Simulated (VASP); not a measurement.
Write the native input for VASP 6.6.1 that does the following.

```
Task                   : single point
Functional             : PBE
Potentials or basis    : VASP PAW PBE potentials, release 64 (Si, S)
Cutoff                 : 400 eV
k mesh                 : 6 × 6 × 1
Occupations            : gaussian, width 0.01 eV
Spin                   : no spin polarisation
Dipole correction      : yes
Further INCAR settings : ALGO = Normal; EDIFF = 1e-06; NBANDS = 15; NELMDL = -8
```

The structure of SiS2 lies in POSCAR:

```
SiS2
1.0
    3.2881835112      0.0000000000      0.0000000000
   -1.6440917556      2.8476504530      0.0000000000
    0.0000000000      0.0000000000     28.9831125280
Si S
1 2
Direct
    0.0000000000      0.0000000000      0.3105256549
    0.3333333333      0.6666666667      0.3557662750
    0.6666666667      0.3333333333      0.2652850348
```

The input as run:

INCAR

```
  ALGO = Normal
  DIPOL = 0.5 0.5 0.311
  EDIFF = 1E-6
  ENCUT = 400
  GGA = PE
  GGA_COMPAT = False
  IDIPOL = 3
  ISIF = 2
  ISMEAR = 0
  LASPH = True
  LCHARG = False
  LDIPOL = True
  LREAL = False
  LWAVE = False
  NBANDS = 15
  NELM = 120
  NELMDL = -8
  PREC = Accurate
  SIGMA = 0.01
```

KPOINTS

```
k-points
0
Gamma
  6 6 1
```

Potentials or basis: VASP PAW PBE potentials, release 64 (Si, S).

Command:

```console
$ cat potpaw_PBE.64/Si/POTCAR potpaw_PBE.64/S/POTCAR > POTCAR
$ mpirun -np 1 vasp_std > vasp.out
```

It gave:

```json
{
 "Largest force": "0.200 eV/Å",
 "Band gap on the k mesh": "1.44 eV (least direct gap 2.02 eV)"
}
```

Run time: 30 s on 1 thread of Intel Xeon 8481C, with other jobs on the host, peak memory 0.31 GiB.
